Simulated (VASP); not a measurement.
Wanted: the native input for a VASP 6.6.1 run.

| Property | Result |
| --- | --- |
| Task | single point |
| Functional | LDA |
| Potentials or basis | VASP PAW LDA potentials, release 64 (Se) |
| Cutoff | 500 eV |
| k mesh | 9 × 9 × 7 |
| Occupations | fermi-dirac, width 0.05 eV |
| Spin | no spin polarisation |
| Dipole correction | no |
| Further INCAR settings | ALGO = Normal; EDIFF = 1e-06; NBANDS = 16 |

The structure of Se lies in POSCAR:

```
Se
1.0
    3.9483410428      0.0000000000      0.0000000000
   -1.9741705214      3.4193636459      0.0000000000
    0.0000000000      0.0000000000      5.1187793147
Se
3
Direct
    0.2553375950      0.0000000000      0.3333333333
    0.0000000000      0.2553375950      0.6666666667
    0.7446624050      0.7446624050      0.0000000000
```

The input as run:

INCAR

```
SYSTEM = Se
PREC = Accurate ; ENCUT = 500
EDIFF = 1E-6 ; ISMEAR = -1
SIGMA = 0.05 ; LREAL = .False.
LASPH = .True. ; NELM = 120
ALGO = Normal ; ISIF = 2
LWAVE = .False. ; LCHARG = .False.
GGA = CA ; NBANDS = 16
GGA_COMPAT = .False.
```

KPOINTS

```
regular mesh
0
Gamma
  9 9 7
  0 0 0
```

Potentials or basis: VASP PAW LDA potentials, release 64 (Se).

Launch:

```console
$ cat potpaw_LDA.64/Se/POTCAR > POTCAR
$ mpirun -np 1 vasp_std > vasp.out
```

It gave:

The pressure is 0.2 GPa and the largest force is 0.034 eV/Å. The band gap on the k mesh is 0.59 eV.

It used 60 s of CPU time on 1 thread of Intel Xeon 8481C (shared host).
